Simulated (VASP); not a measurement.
Here is a VASP 6.6.1 calculation.

The input INCAR:

```
SYSTEM = Ba
PREC = Accurate
ENCUT = 500
EDIFF = 1E-6
ISMEAR = 0
SIGMA = 0.1
LREAL = .FALSE.
LASPH = .TRUE.
NELM = 120
ALGO = Normal
ISIF = 2
LWAVE = .FALSE.
LCHARG = .FALSE.
GGA = PS
NBANDS = 11
GGA_COMPAT = .FALSE.
```

KPOINTS

```
regular mesh
0
G
  12 12 12
  0 0 0
```

File POSCAR:

```
Ba
1.0
   -2.6226000000      2.6226000000      2.6226000000
    2.6226000000     -2.6226000000      2.6226000000
    2.6226000000      2.6226000000     -2.6226000000
Ba
1
Direct
    0.0000000000      0.0000000000      0.0000000000
```

Potentials or basis: VASP PAW PBE potentials, release 64 (Ba_sv).

Launch:

```sh
$ cat potpaw_PBE.64/Ba_sv/POTCAR > POTCAR
$ mpirun -np 1 vasp_std > vasp.out
```

(1) What does it give for the pressure?

(2) Estimate the band gap on the k mesh.

Results:

(1) -1.4 GPa.

(2) zero (bands 5 and 6 overlap by 0.78 eV).

Caveat: the cell differs from its parent crystal (strained); the PAW data sets were made with another functional, which shifts forces and pressure a little; spin-orbit coupling is left out, which moves the levels of the heavy elements.

Time and hardware: the PBEsol single point behind this took 60 s of wall time on one MPI rank of Intel Xeon 8481C. The host was shared, so the time is rough.
